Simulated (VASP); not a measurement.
# Ge (Fd-3m) in VASP: single point with PBE

Aim: the single point of Ge with PBE.

Program: VASP 6.6.1. These are calculated values, not measurements. Logs are shortened: lines on timing, memory, paths and dates and some standing lists are left out, and cuts for length are marked.

## (1) The cell of the first run

It takes space group Fd-3m (No. 227, cubic). The conventional cell has a = 5.761 Å, b = 5.761 Å, c = 5.761 Å, α = 90.00°, β = 90.00°, γ = 90.00°. Within 3.3 Å of Ge (site symmetry -43m) lie 4 Ge at 2.49 Å.

## (2) Single point, PBE

INCAR reads:

```
SYSTEM = Ge
PREC     = Accurate       ! precision mode
ENCUT    = 500            ! plane-wave cutoff, eV
EDIFF    = 1E-6           ! SCF threshold, eV
ISMEAR   = 0              ! smearing method
SIGMA    = 0.1            ! smearing width, eV
LREAL    = .False.        ! projectors in reciprocal space
LASPH    = .True.         ! aspherical terms in the spheres
NELM     = 120            ! most SCF steps
ALGO     = Normal         ! electronic algorithm
ISIF     = 2              ! what is computed and relaxed
LWAVE    = .False.        ! write WAVECAR
LCHARG   = .True.         ! write CHGCAR
GGA      = PE             ! functional
LELF     = .True.         ! ELF
LVHAR    = .True.       
NBANDS   = 21             ! bands
GGA_COMPAT= .False.
```

KPOINTS reads:

```
Automatic mesh
0
Gamma
  12 12 12
  0 0 0
```

POSCAR reads:

```
Ge
1.0
    0.0000000000      2.8805230532      2.8805230532
    2.8805230532      0.0000000000      2.8805230532
    2.8805230532      2.8805230532      0.0000000000
Ge
2
Direct
    0.0000000000      0.0000000000      0.0000000000
    0.2500000000      0.2500000000      0.2500000000
```

Potentials or basis: VASP PAW PBE potentials, release 64 (Ge_d).

Launch:

```bash
$ cat potpaw_PBE.64/Ge_d/POTCAR > POTCAR
$ mpirun -np 1 vasp_std > vasp.out
```

OUTCAR:

```text
SYSTEM = Ge
   PREC = Accurate
   ENCUT = 500
   EDIFF = 1E-6
   ISMEAR = 0
   LREAL = .False.
   LASPH = .True.
   NELM = 120
   ISIF = 2
   GGA = PE

 ion  position               nearest neighbor table
   1  0.000  0.000  0.000-   2 2.49   2 2.49   2 2.49   2 2.49
   2  0.250  0.250  0.250-   1 2.49   1 2.49   1 2.49   1 2.49

  LATTYP: Found a face centered cubic cell.
 ALAT       =     5.7610461064

  Lattice vectors:

 A1 = (   0.0000000000,   2.8805230532,   2.8805230532)
 A2 = (   2.8805230532,   0.0000000000,   2.8805230532)
 A3 = (   2.8805230532,   2.8805230532,   0.0000000000)

Analysis of symmetry for initial positions (statically):
=====================================================================
 Subroutine PRICEL returns:
 Original cell was already a primitive cell.

 Routine SETGRP: Setting up the symmetry group for a
 face centered cubic supercell.

 Subroutine GETGRP returns: Found 48 space group operations
 (whereof 24 operations were pure point group operations)
 out of a pool of 48 trial point group operations.

The static configuration has the point symmetry T_d .
 The point group associated with its full space group is O_h .

Analysis of symmetry for dynamics (positions and initial velocities):
=====================================================================
 Subroutine PRICEL returns:
 Original cell was already a primitive cell.

 Routine SETGRP: Setting up the symmetry group for a
 face centered cubic supercell.

 Subroutine GETGRP returns: Found 48 space group operations
 (whereof 24 operations were pure point group operations)
 out of a pool of 48 trial point group operations.

The dynamic configuration has the point symmetry T_d .
 The point group associated with its full space group is O_h .

 Subroutine INISYM returns: Found 48 space group operations
 (whereof 24 operations are pure point group operations),
 and found     1 'primitive' translations

----------------------------------------------------------------------------------------

                                     Primitive cell

  volume of cell :      47.8018

  direct lattice vectors                    reciprocal lattice vectors
     0.000000000  2.880523053  2.880523053    -0.173579586  0.173579586  0.173579586
     2.880523053  0.000000000  2.880523053     0.173579586 -0.173579586  0.173579586
     2.880523053  2.880523053  0.000000000     0.173579586  0.173579586 -0.173579586

  length of vectors
     4.073674769  4.073674769  4.073674769     0.300648663  0.300648663  0.300648663

  position of ions in fractional coordinates (direct lattice)
     0.000000000  0.000000000  0.000000000
     0.250000000  0.250000000  0.250000000

  ion indices of the primitive-cell ions
   primitive index   ion index
                 1           1
                 2           2

----------------------------------------------------------------------------------------

 KPOINTS: Automatic mesh

Automatic generation of k-mesh.
 Grid dimensions read from file:
 generate k-points for:   12   12   12

 Generating k-lattice:

  Cartesian coordinates                     Fractional coordinates (reciprocal lattice)
    -0.014464966  0.014464966  0.014464966     0.083333333  0.000000000  0.000000000
     0.014464966 -0.014464966  0.014464966     0.000000000  0.083333333  0.000000000
     0.014464966  0.014464966 -0.014464966     0.000000000  0.000000000  0.083333333

  Length of vectors
     0.025054055  0.025054055  0.025054055

  Shift w.r.t. Gamma in fractional coordinates (k-lattice)
     0.000000000  0.000000000  0.000000000

 Subroutine IBZKPT returns following result:
 ===========================================

 Found     72 irreducible k-points:

 Following reciprocal coordinates:
            Coordinates               Weight
  0.000000  0.000000  0.000000      1.000000
  0.083333  0.000000  0.000000      8.000000
  0.166667  0.000000  0.000000      8.000000
  0.250000  0.000000  0.000000      8.000000
  0.333333  0.000000  0.000000      8.000000
  0.416667  0.000000  0.000000      8.000000
[... 16 lines left out ...]
  0.500000  0.166667  0.000000     24.000000
 -0.416667  0.166667  0.000000     24.000000
 [... further k-points ...]
   k-points           NKPTS =     72   k-points in BZ     NKDIM =     72   number of bands    NBANDS=     21
   number of dos      NEDOS =    301   number of ions     NIONS =      2
   total plane-waves  NPLWV =  27000
   dimension x,y,z NGX =    30 NGY =   30 NGZ =   30
   dimension x,y,z NGXF=    60 NGYF=   60 NGZF=   60
   ions per type =               2
   NGX,Y,Z   is equivalent  to a cutoff of  12.24, 12.24, 12.24 a.u.
   NGXF,Y,Z  is equivalent  to a cutoff of  24.49, 24.49, 24.49 a.u.
 SYSTEM =  Ge
   PREC   = accura    normal or accurate (medium, high low for compatibility)
   ISTART =      0    job   : 0-new  1-cont  2-samecut
   ICHARG =      2    charge: 1-file 2-atom 10-const
   ISPIN  =      1    spin polarized calculation?
   LNONCOLLINEAR =      F non collinear calculations
   LSORBIT =      F    spin-orbit coupling
   LASPH  =      T    aspherical Exc in radial PAW
   ENCUT  =  500.0 eV  36.75 Ry    6.06 a.u.   7.43  7.43  7.43*2*pi/ulx,y,z
   NELM   =    120;   NELMIN=  2; NELMDL= -5     # of ELM steps
   EDIFF  = 0.1E-05   stopping-criterion for ELM
   LREAL  =      F    real-space projection
   EDIFFG = 0.1E-04   stopping-criterion for IOM
   NSW    =      0    number of steps for IOM
   IBRION =     -1    ionic relax: 0-MD 1-quasi-New 2-CG
   NFREE  =      0    steps in history (QN), initial steepest desc. (CG)
   ISIF   =      2    stress and relaxation
   ISYM   =      2    0-nonsym 1-usesym 2-fastsym
   POTIM  = 0.5000    time-step for ionic-motion
   TEBEG  =    0.0;   TEEND  =   0.0 temperature during run
   PSTRESS=    0.0 pullay stress
   NELECT =      28.0000    total number of electrons
   NUPDOWN=      -1.0000    fix difference up-down
   EMIN   =  10.00;   EMAX   =-10.00  energy-range for DOS
   EFERMI =   0.00;   METHOD = LEGACY
   ISMEAR =     0;   SIGMA  =   0.10  broadening in eV -4-tet -1-fermi 0-gaus
   EFERMI_NEDOS =   21; number of points for ismear=-14 and -15
   IALGO  =     38    algorithm
   IMIX   =      4    mixing-type and parameters
     AMIX     =   0.40;   BMIX     =  1.00
     AMIX_MAG =   1.60;   BMIX_MAG =  1.00
  volume/ion in A,a.u.               =      23.90       161.29
  Fermi-wavevector in a.u.,A,eV,Ry     =   1.369765  2.588481 25.528025  1.876257
  Thomas-Fermi vector in A             =   2.495611
   LORBIT       =      0    0 simple, 1 ext, 2 COOP (PROOUT), +10 PAW based schemes
   GGA     = PE    functional components
   LHFCALC =     F    Hartree Fock is set to
   AEXX    =    0.0000 exact exchange contribution
   IVDW    =     0    specifies the selected vdW correction
   LEPSILON=     F    determine dielectric tensor
   LRPA    =     F    only Hartree local field effects (RPA)
 non-spin polarized calculation
 Gauss-broadening in eV      SIGMA  =   0.10
  energy-cutoff  :      500.00
  volume of cell :       47.80
 maximum number of plane-waves:      1243
 NGX is ok and might be reduce to    30

 number of electron      27.9999979 magnetization

 Free energy of the ion-electron system (eV)
  ---------------------------------------------------
  ext. energy  EPLUGINS =         0.00000000
  ---------------------------------------------------
  free energy    TOTEN  =        -9.03577881 eV

  energy without entropy =       -9.03533594  energy(sigma->0) =       -9.03555737

 E-fermi :   4.4572     XC(G=0):  -9.6702

 val. band max:        4.3233386753   @ k =   0.0833   0.0000   0.0000
 cond. band min:       4.4777153360   @ k =   0.0000   0.0000   0.0000
 fundamental gap:      0.1543766607
 Fermi energy:         4.4571778704

 k-point     1 :       0.0000    0.0000    0.0000
  band No.  band energies     occupation
      1     -20.2688      2.00000
      2     -20.2688      2.00000
      3     -20.2688      2.00000
      4     -20.2366      2.00000
      5     -20.2366      2.00000
      6     -20.0536      2.00000
[... 13 lines left out ...]
     20      13.8167      0.00000
     21      13.8167      0.00000

 k-point     2 :       0.0833    0.0000    0.0000
  band No.  band energies     occupation
      1     -20.2724      2.00000
      2     -20.2724      2.00000
      3     -20.2678      2.00000
      4     -20.2317      2.00000
      5     -20.2317      2.00000
      6     -20.0603      2.00000
[... 13 lines left out ...]
     20      13.2886      0.00000
     21      13.2886      0.00000

 k-point     3 :       0.1667    0.0000    0.0000
  band No.  band energies     occupation
      1     -20.2789      2.00000
      2     -20.2789      2.00000
      3     -20.2650      2.00000
      4     -20.2218      2.00000
      5     -20.2218      2.00000
      6     -20.0695      2.00000
[... 13 lines left out ...]
     20      12.7558      0.00000
     21      12.7558      0.00000

 k-point     4 :       0.2500    0.0000    0.0000
  band No.  band energies     occupation
      1     -20.2845      2.00000
      2     -20.2845      2.00000
      3     -20.2611      2.00000
      4     -20.2121      2.00000
      5     -20.2121      2.00000
      6     -20.0773      2.00000
[... 13 lines left out ...]
     20      12.7258      0.00000
     21      12.7258      0.00000

 k-point     5 :       0.3333    0.0000    0.0000
  band No.  band energies     occupation
      1     -20.2879      2.00000
      2     -20.2879      2.00000
      3     -20.2571      2.00000
      4     -20.2051      2.00000
      5     -20.2051      2.00000
      6     -20.0824      2.00000
[... 13 lines left out ...]
     20      13.3189      0.00000
     21      13.3189      0.00000
[... 382 lines left out ...]
     20      14.0037      0.00000
     21      14.5839      0.00000

 k-point    22 :       0.4167    0.1667    0.0000
  band No.  band energies     occupation
      1     -20.3008      2.00000
      2     -20.2902      2.00000
      3     -20.2478      2.00000
      4     -20.1966      2.00000
      5     -20.1788      2.00000
      6     -20.1217      2.00000
[... 13 lines left out ...]
     20      14.2956      0.00000
     21      15.3973      0.00000

 k-point    23 :       0.5000    0.1667    0.0000
  band No.  band energies     occupation
      1     -20.3043      2.00000
      2     -20.2932      2.00000
      3     -20.2384      2.00000
      4     -20.1890      2.00000
      5     -20.1818      2.00000
      6     -20.1160      2.00000
[... 13 lines left out ...]
     20      15.1358      0.00000
     21      15.4478      0.00000

 k-point    24 :      -0.4167    0.1667    0.0000
  band No.  band energies     occupation
      1     -20.3046      2.00000
      2     -20.2953      2.00000
      3     -20.2335      2.00000
      4     -20.1896      2.00000
      5     -20.1835      2.00000
      6     -20.1043      2.00000
[... 13 lines left out ...]
     20      13.9743      0.00000
     21      14.5880      0.00000

 [... further k-points ...]

------------------------ aborting loop because EDIFF is reached ----------------------------------------

  FORCE on cell =-STRESS in cart. coord.  units (eV):
  Direction    XX          YY          ZZ          XY          YZ          ZX
  --------------------------------------------------------------------------------------
  -------------------------------------------------------------------------------------
  Total       -0.0289784     -0.0289784     -0.0289784     -0.0000000     -0.0000000     -0.0000000
  in kB       -0.9712715     -0.9712715     -0.9712715     -0.0000000     -0.0000000     -0.0000000
  external PRESSURE =      -0.9712715 kB  Pullay stress =       0.0000000 kB

 VOLUME and BASIS-vectors are now :
 -----------------------------------------------------------------------------
  energy-cutoff  :      500.00
  volume of cell :       47.80
      direct lattice vectors                 reciprocal lattice vectors
     0.000000000  2.880523053  2.880523053    -0.173579586  0.173579586  0.173579586
     2.880523053  0.000000000  2.880523053     0.173579586 -0.173579586  0.173579586
     2.880523053  2.880523053  0.000000000     0.173579586  0.173579586 -0.173579586

 POSITION                                       TOTAL-FORCE (eV/Angst)
 -----------------------------------------------------------------------------------
      0.00000      0.00000      0.00000         0.000000      0.000000      0.000000
      1.44026      1.44026      1.44026        -0.000000     -0.000000     -0.000000
 -----------------------------------------------------------------------------------
    total drift:                                0.000000      0.000000      0.000000

  FREE ENERGIE OF THE ION-ELECTRON SYSTEM (eV)
  ---------------------------------------------------
  free  energy   TOTEN  =        -9.0357788090 eV

  energy  without entropy=       -9.0353359394  energy(sigma->0) =       -9.03555737
```

Wall time 92 s (1 thread of Intel Xeon (Emerald Rapids), shared host); peak memory 0.2 GiB.

Results:

- Free energy: -9.0358 eV
- Pressure: -0.1 GPa
- Band gap on the k mesh: zero (filled and empty bands touch)

Levels at points of the mesh, in eV from the Fermi level:
| k point | band 11 | band 12 | band 13 | band 14 | band 15 | band 16 | band 17 | band 18 |
| --- | --- | --- | --- | --- | --- | --- | --- | --- |
| (0.00, 0.00, 0.00) | -12.35 | -0.43 | 0.02 | 0.02 | 0.02 | 2.55 | 2.55 | 2.55 |
| (0.50, 0.00, 0.00) | -10.39 | -7.34 | -1.30 | -1.30 | 0.05 | 3.74 | 3.74 | 7.12 |
| (0.50, 0.50, 0.00) | -8.67 | -8.67 | -2.87 | -2.87 | 0.84 | 0.84 | 9.09 | 9.09 |

Caveat: semilocal functionals underestimate gaps, and a narrow one can read as zero.

The gap in the log of VASP goes by the Fermi energy; the results here count the filled bands.